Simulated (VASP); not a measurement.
Wanted: the native input for a VASP 6.6.1 run.

```yaml
Task: single point
Functional: PBE
Potentials_or_basis: VASP PAW PBE potentials, release 64 (B, Sb_d_GW, Al)
Cutoff: 560 eV
k_mesh: 6 × 6 × 6
Occupations: gaussian, width 0.01 eV
Spin: no spin polarisation
Dipole_correction: no
Further_INCAR_settings: ALGO = Normal; EDIFF = 1e-06; NBANDS = 46
```

The structure of AlBSb2 lies in POSCAR:

```
AlBSb2
1.0
   -2.9654069776      2.9654069776      5.7101612794
    2.9654069776     -2.9654069776      5.7101612794
    2.9654069776      2.9654069776     -5.7101612794
B Sb Al
2 4 2
Direct
    0.0000000000      0.0000000000      0.0000000000
    0.7500000000      0.2500000000      0.5000000000
    0.3750000000      0.3228987427      0.4478987427
    0.0728987427      0.6250000000     -0.0521012573
    0.8750000000      0.9271012573      0.5521012573
    0.6771012573      0.1250000000      0.0521012573
    0.5000000000      0.5000000000      0.0000000000
    0.2500000000      0.7500000000      0.5000000000
```

One way to write it, as run:

INCAR

```
PREC     = Accurate       # precision mode
ENCUT    = 560            # plane-wave cutoff, eV
EDIFF    = 1E-6           # SCF threshold, eV
ISMEAR   = 0              # smearing method
SIGMA    = 0.01           # smearing width, eV
LREAL    = False          # projectors in reciprocal space
LASPH    = True           # aspherical terms in the spheres
NELM     = 120            # most SCF steps
ALGO     = Normal         # electronic algorithm
ISIF     = 2              # what is computed and relaxed
LWAVE    = False          # write WAVECAR
LCHARG   = False          # write CHGCAR
GGA      = PE             # functional
NBANDS   = 46             # bands
GGA_COMPAT= False
```

KPOINTS

```
Automatic mesh
0
Gamma
  6 6 6
```

Potentials or basis: VASP PAW PBE potentials, release 64 (B, Sb_d_GW, Al).

Run with:

```console
$ cat potpaw_PBE.64/B/POTCAR potpaw_PBE.64/Sb_d_GW/POTCAR potpaw_PBE.64/Al/POTCAR > POTCAR
$ mpirun -np 1 vasp_std > vasp.out
```

It gave:

The pressure is -3.5 GPa and the largest force is 0.029 eV/Å. The band gap on the k mesh is 0.72 eV (least direct gap 0.80 eV).

Caveat: the cell stands under tension; semilocal functionals underestimate gaps, and a narrow one can read as zero; spin-orbit coupling is left out, which moves the levels of the heavy elements.

Run time: 5.3 min on 1 thread of Intel(R) Xeon(R) 6975P-C (Granite Rapids), on a shared host, peak memory 0.6 GiB.
